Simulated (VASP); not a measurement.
Crystal: MgO.

```xyz
2
Lattice="0.0000 2.2407 2.3378 2.2407 0.0000 2.3378 2.2407 2.2407 0.0000" Properties=species:S:1:pos:R:3 pbc="T T T"
Mg    0.0000    0.0000    0.0000
O     1.1204    1.1204    1.1689
```

This cell differs from its parent crystal: epitaxial xy strain -1.8%.

Program: VASP 6.6.1. Alike in all runs: task single point; potentials or basis VASP PAW PBE potentials, release 64 (Mg, O); no spin polarisation; cell as given; cutoff (eV) 520.

Order these runs on this cell by their band gap on the k mesh, lowest first.
A. level PBE; k mesh 10 × 10 × 10; smearing fermi-dirac 0.02 eV
B. level r2SCAN; k mesh 10 × 10 × 10; smearing gaussian 0.01 eV
C. level HSE06; k mesh 6 × 6 × 6; smearing gaussian 0.01 eV; grid for exact exchange (PRECFOCK) Normal; share of exact exchange 0.25; screening parameter 0.2079 1/Å

A (3.66 eV), B (4.34 eV), C (5.28 eV).

Caveats: the structure was generated, so it needn't be the stable form of MgO.

A k mesh can miss the band edges.

Wall-clock times with 2 atoms in the input: PBE single point, 17 s; r2SCAN single point, 73 s; HSE06 single point, 28 min. They ran on one MPI rank of Intel Xeon Platinum 8259CL (Skylake/Cascade Lake). The times give a sense of scale, and aren't a controlled comparison. The hosts were shared with other jobs.
